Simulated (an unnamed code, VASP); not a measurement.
## Ag in VASP and in the unnamed code

Contents of POSCAR:

```
Ag
1.0
    0.0000000000      2.0941775000      1.9409450000
    2.0941775000      0.0000000000      1.9409450000
    2.0941775000      2.0941775000      0.0000000000
Ag
1
Direct
    0.0000000000      0.0000000000      0.0000000000
```

The input INCAR.step1:

```
PREC = Accurate
ENCUT = 520
ISMEAR = 0
SIGMA = 0.15
LREAL = F
LASPH = T
NELM = 80
NBANDS = 12
GGA = PE
ALGO = Normal
EDIFF = 1E-4
LWAVE = T
LCHARG = F
```

File INCAR.step2:

```
PREC = Accurate
ENCUT = 520
EDIFF = 1E-7
ISMEAR = 0
SIGMA = 0.15
LREAL = F
LASPH = T
NELM = 80
ALGO = Normal
ISIF = 2
LWAVE = F
LCHARG = F
METAGGA = R2SCAN
LMIXTAU = T
NBANDS = 12
ISTART = 1
```

The input KPOINTS:

```
regular mesh
0
Gamma
  20 20 20
```

Input for the unnamed code:

```yaml
crystal:
  lattice:
    - [0.0, 2.0941775, 1.940945]
    - [2.0941775, 0.0, 1.940945]
    - [2.0941775, 2.0941775, 0.0]
  atoms:
    - { symbol: Ag, position: [0.0, 0.0, 0.0] }
basis:
  ecutwfc: 500
kpoints:
  mp_grid: { grid: [20, 20, 20] }
hamiltonian:
  xc: r2scan
scf:
  occupations: { method: gaussian, width: 0.15 }
output:
  forces: true
  stress: true
  eigenvalues: true
```

Change from the starting cell: strain +0.025 along x and y, -0.050 along z, atoms carried along.

Alike in both runs: task single point; functional r2SCAN; k mesh 20 × 20 × 20; occupations gaussian, width 0.15 eV; no spin polarisation.

|  | VASP | unnamed code |
| --- | --- | --- |
| version | VASP 6.6.1 | unnamed code |
| potentials or method | VASP PAW PBE potentials, release 64 (Ag) | scalar-relativistic, plane waves, PAW |
| plane-wave cutoff (eV) | 520 | 500 |
| valence electrons in the cell | 11 | 19 |

The unnamed code gave:

| Property | Result |
| --- | --- |
| gap on the k mesh at the Fermi level (eV) | none |
| pressure (GPa) | 1.8 |
| traceless stress, the component that is largest in VASP (GPa) | 1.48 |

Question: Estimate VASP's values.

Answer: gap on the k mesh at the Fermi level (eV): none; pressure (GPa): 1.9; traceless stress, the component that is largest in VASP (GPa): 1.51.

VASP's potentials were made for PBE, not for r2SCAN. A gap of «none» marks a metal or a gap that the smearing closes. VASP's potentials hold 11 valence electrons a cell and the unnamed code's 19, so a difference there can come from the potentials and not from the codes.

Run times:

- unnamed code: 16 s of wall time on 1 thread of an AMD EPYC 7R43 (Zen 3), started by `dft run input.yaml --threads 1 --pin off --max-ram 2560MiB --backend cpu --events-out ev --progress --plain --runs-dir out`.

Each time is that of a single run on a shared host, so it is rough. A run may also have computed things that aren't shown. The unnamed code was a development build. These times show the scale of the cost.
